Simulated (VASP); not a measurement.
Set up this calculation in VASP 6.6.1, as the native input.

```
Task                   : single point
Functional             : PBE
Potentials or basis    : VASP PAW PBE potentials, release 64 (Mg, Si, N)
Cutoff                 : 600 eV
k mesh                 : 4 × 4 × 4
Occupations            : gaussian, width 0.1 eV
Spin                   : no spin polarisation
Dipole correction      : no
Further INCAR settings : ALGO = Normal; EDIFF = 1e-06; NBANDS = 16
```

The structure of Mg3SiN lies in POSCAR:

```
Mg3SiN
1.0
    4.3584172200      0.0000000000      0.0000000000
    0.0000000000      4.3584172200      0.0000000000
    0.0000000000      0.0000000000      4.3584172200
Mg Si N
3 1 1
Direct
    0.5000000000      0.0000000000      0.0000000000
    0.0000000000      0.5000000000      0.0000000000
    0.0000000000      0.0000000000      0.5000000000
    0.5000000000      0.5000000000      0.5000000000
    0.0000000000      0.0000000000      0.0000000000
```

The cell was generated, and may not be a known phase.

The input as run:

INCAR

```
SYSTEM = Mg3SiN
  PREC = Accurate
  ENCUT = 600
  EDIFF = 1E-6
  ISMEAR = 0
  SIGMA = 0.1
  LREAL = .FALSE.
  LASPH = .TRUE.
  NELM = 120
  ALGO = Normal
  ISIF = 2
  LWAVE = .FALSE.
  LCHARG = .FALSE.
  GGA = PE
  NBANDS = 16
  GGA_COMPAT = .FALSE.
```

KPOINTS

```
Automatic mesh
0
G
  4 4 4
  0 0 0
```

Potentials or basis: VASP PAW PBE potentials, release 64 (Mg, Si, N).

The run is started by

```bash
$ cat potpaw_PBE.64/Mg/POTCAR potpaw_PBE.64/Si/POTCAR potpaw_PBE.64/N/POTCAR > POTCAR
$ mpirun -np 1 vasp_std > vasp.out
```

Results of the run:

```json
{
 "Pressure": "-5.7 GPa",
 "Band gap on the k mesh": "zero (an odd number of electrons rules out a gap without spin polarisation)"
}
```

Caveat: the k points lie up to 0.36 Å⁻¹ apart, too coarse for converged energies and pressures of a metal.

Run time: 17 s on 1 thread of Intel Xeon 8481C (shared host), peak memory 0.21 GiB.
